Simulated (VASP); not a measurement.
A run of VASP 6.6.1 is set up as follows.

The input INCAR:

```
SYSTEM = Be3ZnSe4
ALGO = Normal
EDIFF = 1E-7
EDIFFG = -0.08
ENCUT = 600
GGA = PE
GGA_COMPAT = .False.
IBRION = 2
ISIF = 3
ISMEAR = 0
LASPH = .True.
LCHARG = .False.
LREAL = .False.
LWAVE = .False.
NELM = 120
NELMIN = 4
NSW = 36
PREC = Accurate
SIGMA = 0.15
```

KPOINTS

```
k-points
0
Gamma
  3 3 3
  0 0 0
```

Contents of POSCAR:

```
Be3ZnSe4
1.0
   -3.4125574800      3.4125574800      3.4125574800
    3.4125574800     -3.4125574800      3.4125574800
    3.4125574800      3.4125574800     -3.4125574800
Be Zn Se
3 1 4
Direct
    0.0000000000      0.5000000000      0.5000000000
    0.5000000000      0.5000000000      0.0000000000
    0.5000000000      0.0000000000      0.5000000000
    0.0000000000      0.0000000000      0.0000000000
    0.0000000000      0.0000000000      0.3282131300
    0.3282131300      0.0000000000      0.0000000000
    0.0000000000      0.3282131300      0.0000000000
    0.6717868700      0.6717868700      0.6717868700
```

Potentials or basis: VASP PAW PBE potentials, release 64 (Be, Zn, Se).

Run with:

```bash
$ cat potpaw_PBE.64/Be/POTCAR potpaw_PBE.64/Zn/POTCAR potpaw_PBE.64/Se/POTCAR > POTCAR
$ mpirun -np 1 vasp_std > vasp.out
```

**Question.** What does it give for the space group after relaxing (to 0.1 Å)?

**Answer.** I-43m (No. 217).

**Question.** What does it give for the band gap on the k mesh?

**Answer.** 0.03 eV (least direct gap 0.79 eV).

Forces in eV/Å, atoms in the order of the input:
```
Be   0.000  0.000  0.000
Be   0.000  0.000  0.000
Be   0.000  0.000  0.000
Zn   0.000  0.000  0.000
Se   0.001  0.001 -0.001
Se  -0.001  0.001  0.001
Se   0.001 -0.001  0.001
Se  -0.001 -0.001 -0.001
```

Caveat: the k points lie up to 0.46 Å⁻¹ apart in the final cell; semilocal functionals underestimate gaps, and a narrow one can read as zero; an odd mesh through Γ misses points on the zone boundary, where band edges can lie.

The PBE cell relaxation behind this (8 atoms in its input) took 6.2 min (wall time) on one MPI rank of Intel Xeon 8481C. The host was shared with other jobs.
